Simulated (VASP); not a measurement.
# SrTiO3 (I4/mcm) in VASP: further runs

The runs below take SrTiO3 through single point, with PBE, r2SCAN.

Everything below comes from runs of VASP 6.6.1. Logs are shortened: lines on timing, memory, paths and dates and some standing lists are left out, and cuts for length are marked.

**1. The cell of the first run**

Symmetry: I4/mcm, No. 140, tetragonal system. Conventional cell: a = 5.518 Å, b = 5.518 Å, c = 7.827 Å, α = 90.00°, β = 90.00°, γ = 90.00°. Within 3.5 Å of Sr (site symmetry -42m) lie 12 O at 2.67 to 2.86 Å and 8 Ti at 3.38 Å. Within 2.6 Å of Ti (site symmetry 4/m) lie 6 O at 1.96 Å. Within 2.9 Å of O (site symmetry m2m) lie 2 Ti at 1.96 Å and 4 Sr at 2.67 to 2.86 Å and 8 O at 2.77 Å. O (site symmetry 422) has 2 Ti at 1.96 Å within 2.6 Å.

**2. Single point, PBE**

INCAR

```
SYSTEM = SrTiO3
PREC     = Accurate       ! precision mode
ENCUT    = 520            ! plane-wave cutoff, eV
EDIFF    = 1E-6           ! SCF threshold, eV
ISMEAR   = -1             ! smearing method
SIGMA    = 0.02           ! smearing width, eV
LREAL    = .False.        ! projectors in reciprocal space
LASPH    = .True.         ! aspherical terms in the spheres
NELM     = 80             ! most SCF steps
ALGO     = Normal         ! electronic algorithm
ISIF     = 2              ! what is computed and relaxed
LWAVE    = .False.        ! write WAVECAR
LCHARG   = .False.        ! write CHGCAR
GGA      = PE             ! functional
NBANDS   = 51             ! bands
```

KPOINTS

```
regular mesh
0
Gamma
  6 6 6
  0 0 0
```

POSCAR

```
SrTiO3
1.0
   -2.7589058476      2.7589058476      3.9136114100
    2.7589058476     -2.7589058476      3.9136114100
    2.7589058476      2.7589058476     -3.9136114100
Sr Ti O
2 2 6
Direct
    0.7500000000      0.2500000000      0.5000000000
    0.2500000000      0.7500000000      0.5000000000
    0.0000000000      0.0000000000      0.0000000000
    0.5000000000      0.5000000000      0.0000000000
    0.2330992722      0.7330992722      0.9661985445
    0.7330992722      0.7669007278      0.5000000000
    0.2669007278      0.2330992722      0.5000000000
    0.7500000000      0.7500000000      0.0000000000
    0.7669007278      0.2669007278      0.0338014555
    0.2500000000      0.2500000000      0.0000000000
```

Potentials or basis: VASP PAW PBE potentials, release 64 (Sr_sv, Ti_sv, O).

Command:

```sh
> cat potpaw_PBE.64/Sr_sv/POTCAR potpaw_PBE.64/Ti_sv/POTCAR potpaw_PBE.64/O/POTCAR > POTCAR
> mpirun -np 1 vasp_std > vasp.out
```

OUTCAR:

```text
SYSTEM = SrTiO3
   PREC = Accurate
   ENCUT = 520
   EDIFF = 1E-6
   ISMEAR = -1
   LREAL = .False.
   LASPH = .True.
   NELM = 80
   ISIF = 2
   GGA = PE

 ion  position               nearest neighbor table
   1  0.750  0.250  0.500-   5 2.67   6 2.67   7 2.67   9 2.67   8 2.76  10 2.76   8 2.76  10 2.76
                             9 2.86   5 2.86   7 2.86   6 2.86   3 3.38   3 3.38   4 3.38   4 3.38
   2  0.250  0.750  0.500-   9 2.67   7 2.67   6 2.67   5 2.67   8 2.76  10 2.76  10 2.76   8 2.76
                             5 2.86   9 2.86   6 2.86   7 2.86   4 3.38   3 3.38   4 3.38   3 3.38
   3  0.000  0.000  0.000-   5 1.96   9 1.96   7 1.96   6 1.96  10 1.96   8 1.96   1 3.38   2 3.38
                             1 3.38   1 3.38   2 3.38   2 3.38   1 3.38   2 3.38
   4  0.500  0.500  0.000-   5 1.96   9 1.96   6 1.96   7 1.96  10 1.96   8 1.96   1 3.38   2 3.38
                             2 3.38   1 3.38   2 3.38   1 3.38   2 3.38   1 3.38
   5  0.233  0.733  0.966-   3 1.96   4 1.96   1 2.67   2 2.67   2 2.86   1 2.86
   6  0.733  0.767  0.500-   3 1.96   4 1.96   1 2.67   2 2.67   2 2.86   1 2.86
   7  0.267  0.233  0.500-   4 1.96   3 1.96   1 2.67   2 2.67   2 2.86   1 2.86
   8  0.750  0.750  0.000-   3 1.96   4 1.96   1 2.76   2 2.76   1 2.76   2 2.76
   9  0.767  0.267  0.034-   3 1.96   4 1.96   2 2.67   1 2.67   1 2.86   2 2.86
  10  0.250  0.250  0.000-   3 1.96   4 1.96   1 2.76   2 2.76   2 2.76   1 2.76

  LATTYP: Found a body centered tetragonal cell.
 ALAT       =     5.5178116952
 C/A-ratio  =     1.4185375023

  Lattice vectors:

 A1 = (  -2.7589058476,   2.7589058476,   3.9136114100)
 A2 = (   2.7589058476,  -2.7589058476,   3.9136114100)
 A3 = (   2.7589058476,   2.7589058476,  -3.9136114100)

Analysis of symmetry for initial positions (statically):
=====================================================================
 Subroutine PRICEL returns:
 Original cell was already a primitive cell.

 Routine SETGRP: Setting up the symmetry group for a
 body centered tetragonal supercell.

 Subroutine GETGRP returns: Found 16 space group operations
 (whereof  8 operations were pure point group operations)
 out of a pool of 16 trial point group operations.

The static configuration has the point symmetry C_4h.
 The point group associated with its full space group is D_4h.

Analysis of symmetry for dynamics (positions and initial velocities):
=====================================================================
 Subroutine PRICEL returns:
 Original cell was already a primitive cell.

 Routine SETGRP: Setting up the symmetry group for a
 body centered tetragonal supercell.

 Subroutine GETGRP returns: Found 16 space group operations
 (whereof  8 operations were pure point group operations)
 out of a pool of 16 trial point group operations.

The dynamic configuration has the point symmetry C_4h.
 The point group associated with its full space group is D_4h.

 Subroutine INISYM returns: Found 16 space group operations
 (whereof  8 operations are pure point group operations),
 and found     1 'primitive' translations

----------------------------------------------------------------------------------------

                                     Primitive cell

  volume of cell :     119.1548

  direct lattice vectors                    reciprocal lattice vectors
    -2.758905848  2.758905848  3.913611410     0.000000000  0.181231266  0.127759235
     2.758905848 -2.758905848  3.913611410     0.181231266  0.000000000  0.127759235
     2.758905848  2.758905848 -3.913611410     0.181231266  0.181231266  0.000000000

  length of vectors
     5.526253452  5.526253452  5.526253452     0.221736767  0.221736767  0.256299715

  position of ions in fractional coordinates (direct lattice)
     0.750000000  0.250000000  0.500000000
     0.250000000  0.750000000  0.500000000
     0.000000000  0.000000000  0.000000000
     0.500000000  0.500000000  0.000000000
     0.233099272  0.733099272  0.966198545
     0.733099272  0.766900728  0.500000000
     0.266900728  0.233099272  0.500000000
     0.750000000  0.750000000  0.000000000
     0.766900728  0.266900728  0.033801455
     0.250000000  0.250000000  0.000000000

  ion indices of the primitive-cell ions
   primitive index   ion index
                 1           1
                 2           2
                 3           3
                 4           4
                 5           5
                 6           6
                 7           7
                 8           8
                 9           9
                10          10

----------------------------------------------------------------------------------------

 KPOINTS: regular mesh

Automatic generation of k-mesh.
 Grid dimensions read from file:
 generate k-points for:    6    6    6

 Generating k-lattice:

  Cartesian coordinates                     Fractional coordinates (reciprocal lattice)
     0.000000000  0.030205211  0.021293206     0.166666667  0.000000000 -0.000000000
     0.030205211  0.000000000  0.021293206     0.000000000  0.166666667 -0.000000000
     0.030205211  0.030205211  0.000000000     0.000000000  0.000000000  0.166666667

  Length of vectors
     0.036956128  0.036956128  0.042716619

  Shift w.r.t. Gamma in fractional coordinates (k-lattice)
     0.000000000  0.000000000  0.000000000

 Subroutine IBZKPT returns following result:
 ===========================================

 Found     30 irreducible k-points:

 Following reciprocal coordinates:
            Coordinates               Weight
  0.000000  0.000000  0.000000      1.000000
  0.166667  0.000000  0.000000      8.000000
  0.333333  0.000000  0.000000      8.000000
  0.500000  0.000000  0.000000      4.000000
  0.166667  0.166667  0.000000      8.000000
  0.333333  0.166667 -0.000000     16.000000
[... 16 lines left out ...]
 -0.333333 -0.333333  0.166667      8.000000
 -0.166667 -0.333333  0.166667      8.000000
 [... further k-points ...]
   k-points           NKPTS =     30   k-points in BZ     NKDIM =     30   number of bands    NBANDS=     51
   number of dos      NEDOS =    301   number of ions     NIONS =     10
   total plane-waves  NPLWV =  74088
   dimension x,y,z NGX =    42 NGY =   42 NGZ =   42
   dimension x,y,z NGXF=    84 NGYF=   84 NGZF=   84
   ions per type =               2   2   6
   NGX,Y,Z   is equivalent  to a cutoff of  12.63, 12.63, 12.63 a.u.
   NGXF,Y,Z  is equivalent  to a cutoff of  25.27, 25.27, 25.27 a.u.
 SYSTEM =  SrTiO3
   PREC   = accura    normal or accurate (medium, high low for compatibility)
   ISTART =      0    job   : 0-new  1-cont  2-samecut
   ICHARG =      2    charge: 1-file 2-atom 10-const
   ISPIN  =      1    spin polarized calculation?
   LNONCOLLINEAR =      F non collinear calculations
   LSORBIT =      F    spin-orbit coupling
   LASPH  =      T    aspherical Exc in radial PAW
   ENCUT  =  520.0 eV  38.22 Ry    6.18 a.u.  10.28 10.28 10.28*2*pi/ulx,y,z
   NELM   =     80;   NELMIN=  2; NELMDL= -5     # of ELM steps
   EDIFF  = 0.1E-05   stopping-criterion for ELM
   LREAL  =      F    real-space projection
   EDIFFG = 0.1E-04   stopping-criterion for IOM
   NSW    =      0    number of steps for IOM
   IBRION =     -1    ionic relax: 0-MD 1-quasi-New 2-CG
   NFREE  =      0    steps in history (QN), initial steepest desc. (CG)
   ISIF   =      2    stress and relaxation
   ISYM   =      2    0-nonsym 1-usesym 2-fastsym
   POTIM  = 0.5000    time-step for ionic-motion
   TEBEG  =    0.0;   TEEND  =   0.0 temperature during run
   PSTRESS=    0.0 pullay stress
   NELECT =      80.0000    total number of electrons
   NUPDOWN=      -1.0000    fix difference up-down
   EMIN   =  10.00;   EMAX   =-10.00  energy-range for DOS
   EFERMI =   0.00;   METHOD = LEGACY
   ISMEAR =    -1;   SIGMA  =   0.02  broadening in eV -4-tet -1-fermi 0-gaus
   EFERMI_NEDOS =   21; number of points for ismear=-14 and -15
   IALGO  =     38    algorithm
   IMIX   =      4    mixing-type and parameters
     AMIX     =   0.40;   BMIX     =  1.00
     AMIX_MAG =   1.60;   BMIX_MAG =  1.00
  volume/ion in A,a.u.               =      11.92        80.41
  Fermi-wavevector in a.u.,A,eV,Ry     =   1.433511  2.708943 27.959341  2.054954
  Thomas-Fermi vector in A             =   2.553021
   LORBIT       =      0    0 simple, 1 ext, 2 COOP (PROOUT), +10 PAW based schemes
   GGA     = PE    functional components
   LHFCALC =     F    Hartree Fock is set to
   AEXX    =    0.0000 exact exchange contribution
   IVDW    =     0    specifies the selected vdW correction
   LEPSILON=     F    determine dielectric tensor
   LRPA    =     F    only Hartree local field effects (RPA)
 non-spin polarized calculation
  energy-cutoff  :      520.00
  volume of cell :      119.15
 maximum number of plane-waves:      3250
 NGX is ok and might be reduce to    42
   NGX = 21   NGY = 21   NGZ = 21

 number of electron      80.0000003 magnetization

 Free energy of the ion-electron system (eV)
  ---------------------------------------------------
  ext. energy  EPLUGINS =         0.00000000
  ---------------------------------------------------
  free energy    TOTEN  =       -80.16526979 eV

  energy without entropy =      -80.16526979  energy(sigma->0) =      -80.16526979

 E-fermi :   4.6288     XC(G=0): -11.2685

 val. band max:        4.1003114227   @ k =   0.0000   0.0000   0.0000
 cond. band min:       6.0104573933   @ k =   0.0000   0.0000   0.0000
 fundamental gap:      1.9101459706
 Fermi energy:         4.6288094630

 k-point     1 :       0.0000    0.0000    0.0000
  band No.  band energies     occupation
      1     -52.3397      2.00000
      2     -52.3352      2.00000
      3     -28.6475      2.00000
      4     -28.6471      2.00000
      5     -28.6471      2.00000
      6     -28.5889      2.00000
[... 43 lines left out ...]
     50       9.7462      0.00000
     51      10.4146      0.00000

 k-point     2 :       0.1667    0.0000    0.0000
  band No.  band energies     occupation
      1     -52.3395      2.00000
      2     -52.3355      2.00000
      3     -28.6447      2.00000
      4     -28.6433      2.00000
      5     -28.6432      2.00000
      6     -28.6330      2.00000
[... 43 lines left out ...]
     50      10.0732      0.00000
     51      10.8471      0.00000

 k-point     3 :       0.3333    0.0000    0.0000
  band No.  band energies     occupation
      1     -52.3386      2.00000
      2     -52.3363      2.00000
      3     -28.6610      2.00000
      4     -28.6488      2.00000
      5     -28.6316      2.00000
      6     -28.6309      2.00000
[... 43 lines left out ...]
     50      10.8765      0.00000
     51      11.4098      0.00000
[... 1027 lines left out ...]
 k-point    23 :      -0.3333   -0.3333    0.1667
  band No.  band energies     occupation
      1     -52.3383      2.00000
      2     -52.3367      2.00000
      3     -28.6953      2.00000
      4     -28.6699      2.00000
      5     -28.6321      2.00000
      6     -28.6014      2.00000
[... 43 lines left out ...]
     50      11.1782      0.00000
     51      11.4565      0.00000

 k-point    24 :      -0.1667   -0.3333    0.1667
  band No.  band energies     occupation
      1     -52.3388      2.00000
      2     -52.3361      2.00000
      3     -28.6777      2.00000
      4     -28.6517      2.00000
      5     -28.6443      2.00000
      6     -28.6139      2.00000
[... 43 lines left out ...]
     50      10.7643      0.00000
     51      10.8786      0.00000

 [... further k-points ...]
[... 5 lines left out ...]
  --------------------------------------------------------------------------------------
  -------------------------------------------------------------------------------------
  Total        3.4970170      3.4970170      3.4821890      0.0000000     -0.0000000      0.0000000
  in kB       47.0215430     47.0215430     46.8221630      0.0000000     -0.0000000      0.0000000
  external PRESSURE =      46.9550830 kB  Pullay stress =       0.0000000 kB

 VOLUME and BASIS-vectors are now :
 -----------------------------------------------------------------------------
  energy-cutoff  :      520.00
  volume of cell :      119.15
      direct lattice vectors                 reciprocal lattice vectors
    -2.758905848  2.758905848  3.913611410     0.000000000  0.181231266  0.127759235
     2.758905848 -2.758905848  3.913611410     0.181231266  0.000000000  0.127759235
     2.758905848  2.758905848 -3.913611410     0.181231266  0.181231266  0.000000000

 POSITION                                       TOTAL-FORCE (eV/Angst)
 -----------------------------------------------------------------------------------
     -0.00000      2.75891      1.95681         0.000000      0.000000      0.000000
      2.75891     -0.00000      1.95681         0.000000     -0.000000      0.000000
      0.00000      0.00000      0.00000         0.000000      0.000000      0.000000
      0.00000      0.00000      3.91361         0.000000      0.000000      0.000000
      4.04510      1.28620     -0.00000        -0.017298     -0.017298      0.000000
      1.47271      1.28620      3.91361         0.017298     -0.017298     -0.000000
      1.28620      1.47271      0.00000        -0.017298      0.017298      0.000000
      0.00000      0.00000      5.87042         0.000000     -0.000000      0.000000
     -1.28620      1.47271      3.91361         0.017298      0.017298     -0.000000
      0.00000      0.00000      1.95681         0.000000     -0.000000      0.000000
 -----------------------------------------------------------------------------------
    total drift:                               -0.000000      0.000000      0.000000

  FREE ENERGIE OF THE ION-ELECTRON SYSTEM (eV)
  ---------------------------------------------------
  free  energy   TOTEN  =       -80.1652697924 eV

  energy  without entropy=      -80.1652697924  energy(sigma->0) =      -80.16526979
```

Wall time 7.6 min (1 thread of Intel Xeon 8259CL, shared host); peak memory 0.35 GiB.

Results:

```yaml
Free_energy: -80.1653 eV
Pressure: 4.7 GPa
Largest_force: 0.024 eV/Å
Band_gap_on_the_k_mesh: 1.91 eV
```

Forces on the atoms (eV/Å):
```
Sr   0.000  0.000  0.000
Sr   0.000  0.000  0.000
Ti   0.000  0.000  0.000
Ti   0.000  0.000  0.000
O   -0.017 -0.017  0.000
O    0.017 -0.017  0.000
O   -0.017  0.017  0.000
O    0.000  0.000  0.000
O    0.017  0.017  0.000
O    0.000  0.000  0.000
```

Caveat: the cell stands under pressure. A k mesh can miss the band edges.

**3. Single point, r2SCAN**

POSCAR is that of step 2.

INCAR.step1

```
PREC = Accurate ; ENCUT = 520
ISMEAR = 0 ; SIGMA = 0.01
LREAL = F ; LASPH = T
NELM = 100 ; NBANDS = 51
GGA = PE ; ALGO = Normal
EDIFF = 1E-4 ; LWAVE = T
LCHARG = F
```

INCAR.step2

```
PREC = Accurate ; ENCUT = 520
EDIFF = 1E-7 ; ISMEAR = 0
SIGMA = 0.01 ; LREAL = F
LASPH = T ; NELM = 100
ALGO = Normal ; ISIF = 2
LWAVE = F ; LCHARG = T
METAGGA = R2SCAN ; LMIXTAU = T
LELF = T ; LVHAR = T
NBANDS = 51 ; ISTART = 1
```

KPOINTS

```
Automatic mesh
0
Gamma
  6 6 6
```

Potentials or basis: VASP PAW PBE potentials, release 64 (Sr_sv, Ti_sv, O).

Command:

```sh
> cat potpaw_PBE.64/Sr_sv/POTCAR potpaw_PBE.64/Ti_sv/POTCAR potpaw_PBE.64/O/POTCAR > POTCAR
> cp INCAR.step1 INCAR
> mpirun -np 1 vasp_std > vasp.out
> cp INCAR.step2 INCAR
> mpirun -np 1 vasp_std > vasp.out
```

Wall time 28 min (1 thread of Intel Xeon 8259CL, shared host); peak memory 0.39 GiB.

Results (log left out):

| Property | Result |
| --- | --- |
| Free energy | -126.6609 eV |
| Pressure | 0.9 GPa |
| Band gap on the k mesh | 2.32 eV |

Levels at points of the mesh, in eV from the valence-band top:
```csv
k point,band 37,band 38,band 39,band 40,band 41,band 42,band 43,band 44
"(0.00, 0.00, 0.00)",-0.35,-0.07,0.00,0.00,2.32,2.32,2.33,4.49
"(0.50, 0.00, 0.00)",-0.83,-0.83,-0.61,-0.61,3.78,3.78,3.82,3.82
"(0.50, 0.50, 0.00)",-1.50,-0.74,-0.73,-0.07,2.47,4.15,4.17,4.18
"(0.50, 0.50, 0.50)",-1.54,-0.71,-0.71,-0.08,2.49,4.11,4.11,4.27
```

Caveat: the PAW data sets were made with another functional, which shifts forces and pressure a little.
